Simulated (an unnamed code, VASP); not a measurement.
## One calculation of Si4O7, two programs

INCAR

```
SYSTEM = Si4O7
ALGO = Normal
EDIFF = 1E-6
ENCUT = 520
ISIF = 2
ISMEAR = 0
LASPH = .True.
LCHARG = .False.
LREAL = .False.
LWAVE = .False.
NBANDS = 40
NELM = 80
PREC = Accurate
SIGMA = 0.05
```

File KPOINTS:

```
k-points
0
Gamma
  6 6 6
  0 0 0
```

POSCAR

```
Si4O7
1.0
    0.0000000000      4.1548619959     -2.6614337333
    0.0000000000     -4.1548619959     -2.6614337333
   -4.1548619959      0.0000000000      2.6614337333
Si O
4 7
Direct
    0.2500000000      0.7500000000      0.5000000000
    0.7500000000      0.2500000000      0.5000000000
    0.0000000000      0.0000000000      1.0000000000
    0.5000000000      0.5000000000      1.0000000000
    1.0000000000      0.3055647994      0.3055647994
    0.5555647994      0.7500000000      0.8055647994
    0.0555647994      0.2500000000      0.8055647994
    0.0000000000      0.6944352006      0.6944352006
    0.4149061050      0.1458264005      0.5607325054
    0.9444352006      0.7500000000      0.1944352006
    0.4444352006      0.2500000000      0.1944352006
```

Input for the unnamed code:

```yaml
crystal:
  lattice:
    - [0.0, 4.1548619959, -2.6614337333]
    - [0.0, -4.1548619959, -2.6614337333]
    - [-4.1548619959, 0.0, 2.6614337333]
  atoms:
    - { symbol: Si, position: [0.25, 0.75, 0.5] }
    - { symbol: Si, position: [0.75, 0.25, 0.5] }
    - { symbol: Si, position: [0.0, 0.0, 1.0] }
    - { symbol: Si, position: [0.5, 0.5, 1.0] }
    - { symbol: O, position: [1.0, 0.3055647994, 0.3055647994] }
    - { symbol: O, position: [0.5555647994, 0.75, 0.8055647994] }
    - { symbol: O, position: [0.0555647994, 0.25, 0.8055647994] }
    - { symbol: O, position: [0.0, 0.6944352006, 0.6944352006] }
    - { symbol: O, position: [0.414906105, 0.1458264005, 0.5607325054] }
    - { symbol: O, position: [0.9444352006, 0.75, 0.1944352006] }
    - { symbol: O, position: [0.4444352006, 0.25, 0.1944352006] }
basis:
  ecutwfc: 420
kpoints:
  mp_grid: { grid: [6, 6, 6] }
hamiltonian:
  xc: lda
  pseudopotentials: { kind: paw, paw: { folder: soft_1 } }
scf:
  occupations: { method: gaussian, width: 0.05 }
output:
  forces: true
  stress: true
  eigenvalues: true
  write_density: true
  write_potential: true
  elf: true
  volumetric_format: npy
```

Change from the starting cell: O vacancy; atom 9 moved 0.125 of the way to it and -0.500 Å across, host rigid.

Alike in both runs: task single point; functional LDA; k mesh 6 × 6 × 6; occupations gaussian, width 0.05 eV; no spin polarisation.

```csv
,VASP,unnamed code
version,VASP 6.6.1,unnamed code
potentials or method,"VASP PAW LDA potentials, release 64 (Si, O), cutoff 520 eV","scalar-relativistic, plane waves, PAW"
valence electrons in the cell,58,58
```

```tsv
	VASP	unnamed code	unnamed code less VASP
gap on the k mesh at the Fermi level (eV)	1.69	1.69	+0.001
least direct gap on the mesh (eV)	2.07	2.08	+0.004
pressure (GPa)	6.3	5.3	-0.99
traceless stress, the component that is largest in VASP (GPa)	-4.64	-4.35	+0.288
rms of the force components (eV/Å)	1.910	1.899	-0.0110
```

LDA's correlation is that of Perdew and Zunger in VASP and of Perdew and Wang (1992) in the unnamed code. Atom by atom the forces differ by 0.028 eV/Å (rms over components).

How long it took:

|  | unnamed code | VASP |
| --- | --- | --- |
| wall time | 10 s | not given |
| run on | 4 threads | 1 core |
| processor | Arm Neoverse V1 | Intel Xeon 6975P-C (Granite Rapids) |
| launch command | `dft run input.yaml --threads 4 --pin off --max-ram 8192MiB --backend cpu --events-out ev --progress --plain --runs-dir out` | `mpirun -np 1 vasp_std > vasp.out` |

Each run was timed once on a shared host, so it is rough. A time includes anything else that the run computed. The unnamed code was a development build.
